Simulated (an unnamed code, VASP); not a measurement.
# SnO2 in VASP and in the unnamed code

File POSCAR:

```
SnO2
1.0
    3.1889330223      0.0000000000      0.0000000000
   -1.5944665111      2.8997818587      0.0000000000
    0.0000000000      0.0000000000     28.5336526072
Sn O
1 2
Direct
    0.0000000000      0.0000000000      0.3154170314
    0.3343173320      0.6686346640      0.3489473286
    0.6656826680      0.3313653360      0.2818867342
```

The input INCAR.step1:

```
  PREC = Accurate
  ENCUT = 520
  EDIFF = 1E-5
  ISMEAR = 0
  SIGMA = 0.01
  LREAL = False
  LASPH = True
  NELM = 100
  ALGO = Normal
  ISIF = 2
  LWAVE = True
  LCHARG = False
  LDIPOL = True
  IDIPOL = 3
  DIPOL = 0.5 0.5 0.315
  NBANDS = 20
  GGA = PE
```

Contents of INCAR.step2:

```
  PREC = Accurate
  ENCUT = 520
  EDIFF = 1E-6
  ISMEAR = 0
  SIGMA = 0.01
  LREAL = False
  LASPH = True
  NELM = 100
  ALGO = Normal
  ISIF = 2
  LWAVE = False
  LCHARG = False
  LDIPOL = True
  IDIPOL = 3
  DIPOL = 0.5 0.5 0.315
  GGA = PE
  LHFCALC = True
  HFSCREEN = 0.2079
  PRECFOCK = Normal
  NBANDS = 20
  ISTART = 1
```

KPOINTS

```
Automatic mesh
0
Gamma
  6 6 1
```

Input for the unnamed code:

```yaml
crystal:
  lattice:
    - [3.1889330223, 0.0, 0.0]
    - [-1.5944665111, 2.8997818587, 0.0]
    - [0.0, 0.0, 28.5336526072]
  atoms:
    - { symbol: Sn, position: [0.0, 0.0, 0.3154170314] }
    - { symbol: O, position: [0.334317332, 0.668634664, 0.3489473286] }
    - { symbol: O, position: [0.665682668, 0.331365336, 0.2818867342] }
  periodic: [true, true, false]
kpoints:
  mp_grid: { grid: [6, 6, 1] }
  band_path:
    path:
      - [0.0, 0.0, 0.0]
      - [0.5, 0.0, 0.0]
      - [0.3333333333, 0.3333333333, 0.0]
      - [0.05, 0.0, 0.0]
      - [0.229167, 0.276042, 0.0]
    npoints: 1
hamiltonian:
  xc: hse06
scf:
  occupations: { method: fixed }
  n_extra_bands: 4
output:
  forces: true
  stress: true
  eigenvalues: true
```

Change from the starting cell: uniaxial_y strain +5.0%.

Alike in both runs: task single point; functional HSE06; k mesh 6 × 6 × 1; no spin polarisation.

|  | VASP | unnamed code |
| --- | --- | --- |
| version | VASP 6.6.1 | unnamed code |
| potentials or method | VASP PAW PBE potentials, release 64 (Sn_d, O) | plane waves, PAW |
| plane-wave cutoff (eV) | 520 | 420 |
| occupations | gaussian, width 0.01 eV | fixed |
| valence electrons in the cell | 26 | 26 |

```csv
,VASP,unnamed code,unnamed code less VASP
gap on the k mesh at the Fermi level (eV),3.94,3.96,+0.024
rms of the force components (eV/Å),0.067,0.090,+0.0229
```

Atom by atom the forces differ by 0.023 eV/Å (rms over components). The unnamed code's warnings: stress exchange threshold loose, stress scf threshold loose.

How long it took:

- unnamed code: 61 s of wall time on 4 threads of an AMD EPYC 9R45 (Zen 5), started by `dft run input.yaml --threads 4 --pin off --max-ram 5529MiB --backend cpu --events-out ev --progress --plain --runs-dir out`.

Each run was timed once on a shared host, so it is rough. A time includes anything else that the run computed. The unnamed code was a development build. These times show the scale of the cost.
